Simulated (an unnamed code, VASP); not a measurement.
Hf in VASP and in the unnamed code

File INCAR:

```
PREC = Accurate
ENCUT = 520
EDIFF = 1E-7
ISMEAR = -1
SIGMA = 0.01
LREAL = False
LASPH = True
NELM = 60
ALGO = Normal
ISIF = 2
LWAVE = False
LCHARG = False
GGA = CA
NBANDS = 17
```

Contents of KPOINTS:

```
regular mesh
0
Gamma
  12 12 7
```

The input POSCAR:

```
Hf
1.0
    3.1183974891      0.0000000000      0.0000000000
   -1.5591987445      2.7006114446      0.0000000000
    0.0000000000      0.0000000000      4.9475473504
Hf
2
Direct
    0.3333333333      0.6666666667      0.2500000000
    0.6666666667      0.3333333333      0.7500000000
```

Input for the unnamed code:

```yaml
crystal:
  lattice:
    - [3.1183974891, 0.0, 0.0]
    - [-1.5591987445, 2.7006114446, 0.0]
    - [0.0, 0.0, 4.9475473504]
  atoms:
    - { symbol: Hf, position: [0.3333333333, 0.6666666667, 0.25] }
    - { symbol: Hf, position: [0.6666666667, 0.3333333333, 0.75] }
hamiltonian:
  xc: lda
  pseudopotentials:
    kind: paw
    paw:
      Hf: "pseudopotentials/Hf.paw"
basis:
  ecutwfc: 420
  fft_grid_basis: typed
kpoints:
  mp_grid: { grid: [12, 12, 7], shift: [0, 0, 0] }
magnetization:
  spin_polarized: false
scf:
  occupations: { method: fermi_dirac, width: 0.01 }
  lower_state_search: "off"
output:
  stress: true
```

Alike in both runs: task single point; functional LDA; k mesh 12 × 12 × 7; occupations fermi-dirac, width 0.01 eV; no spin polarisation.

|  | VASP | unnamed code |
| --- | --- | --- |
| version | VASP 6.6.1 | unnamed code |
| potentials or method | VASP PAW LDA potentials, release 64 (Hf_pv), cutoff 520 eV | plane waves (420 eV) with PAW, scalar-relativistic |
| valence electrons in the cell | 20 | 52 |

|  | VASP | unnamed code | unnamed code less VASP |
| --- | --- | --- | --- |
| pressure (GPa) | 0.2 | 0.1 | -0.05 |
| traceless stress, the component that is largest in VASP (GPa) | -0.15 | -0.14 | +0.013 |

LDA's correlation is that of Perdew and Zunger in VASP and of Perdew and Wang (1992) in the unnamed code. VASP's potentials hold 20 valence electrons a cell and the unnamed code's 52, so a difference there can come from the potentials and not from the codes.

Spin-orbit coupling is off throughout.

Run times:

- unnamed code: 1.8 s of wall time on 2 threads of an Arm Neoverse V2, started by `dft run input.yaml --threads 2 --pin off --max-ram 5120MiB --backend cpu --events-out ev --progress --plain --runs-dir out`.

Each time is that of a single run on a host shared with other jobs, which can slow it. A time includes anything else that the run computed. The unnamed code was a development build. These times show the scale of the cost.
